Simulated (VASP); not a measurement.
Write the native input for VASP 6.6.1 that does the following.

- Task: relaxation of cell and atoms
- Functional: PBEsol
- Potentials or basis: VASP PAW PBE potentials, release 64 (Fe)
- Cutoff: 600 eV
- k mesh: 28 × 28 × 28
- Occupations: gaussian, width 0.1 eV
- Spin: no spin polarisation
- Dipole correction: no
- Further INCAR settings: ALGO = Normal; EDIFF = 1e-06; IBRION = 2; EDIFFG = -0.01; NSW = 100; ISIF = 3

The structure of Fe lies in POSCAR:

```
Fe
1.0
    0.0000000000      1.7025274223      1.7025274223
    1.7025274223      0.0000000000      1.7025274223
    1.7025274223      1.7025274223      0.0000000000
Fe
1
Direct
    0.5000000000      0.5000000000      0.5000000000
```

This isn't the form of Fe at room conditions, which is bcc.

One way to write it, as run:

INCAR

```
SYSTEM = Fe
ALGO     = Normal         ! electronic algorithm
EDIFF    = 1E-6           ! SCF threshold, eV
EDIFFG   = -0.01          ! ionic threshold
ENCUT    = 600            ! plane-wave cutoff, eV
GGA      = PS             ! functional
IBRION   = 2              ! ionic algorithm
ISIF     = 3              ! what is computed and relaxed
ISMEAR   = 0              ! smearing method
LASPH    = .TRUE.         ! aspherical terms in the spheres
LCHARG   = .FALSE.        ! write CHGCAR
LREAL    = .FALSE.        ! projectors in reciprocal space
LWAVE    = .FALSE.        ! write WAVECAR
NELM     = 100            ! most SCF steps
NSW      = 100            ! ionic steps
PREC     = Accurate       ! precision mode
SIGMA    = 0.1            ! smearing width, eV
```

KPOINTS

```
k-points
0
G
  28 28 28
  0 0 0
```

Potentials or basis: VASP PAW PBE potentials, release 64 (Fe).

Launch:

```sh
$ cat potpaw_PBE.64/Fe/POTCAR > POTCAR
$ mpirun -np 1 vasp_std > vasp.out
```

Results of the run:

```yaml
Relaxed_volume: 9.85 Å³/atom
Relaxed_cell: a = 2.406 Å, b = 2.406 Å, c = 2.406 Å, α = 60.00°, β = 60.00°, γ = 60.00°
Space_group_after_relaxing_to_0.1_Å: Fm-3m (No. 225)
Energy_gained_by_relaxing: 0.0 meV/atom
Ionic_steps: 3
Pressure_after_relaxing: 0.0 GPa
Band_gap_on_the_k_mesh: zero (bands 4 and 5 overlap by 2.16 eV)
```

Caveat: the PAW data sets were made with another functional, which shifts forces and pressure a little; the run has no spin polarisation.

Run time: 3.2 min on 1 thread of AMD EPYC 7R13, with other jobs on the host, peak memory 0.16 GiB.
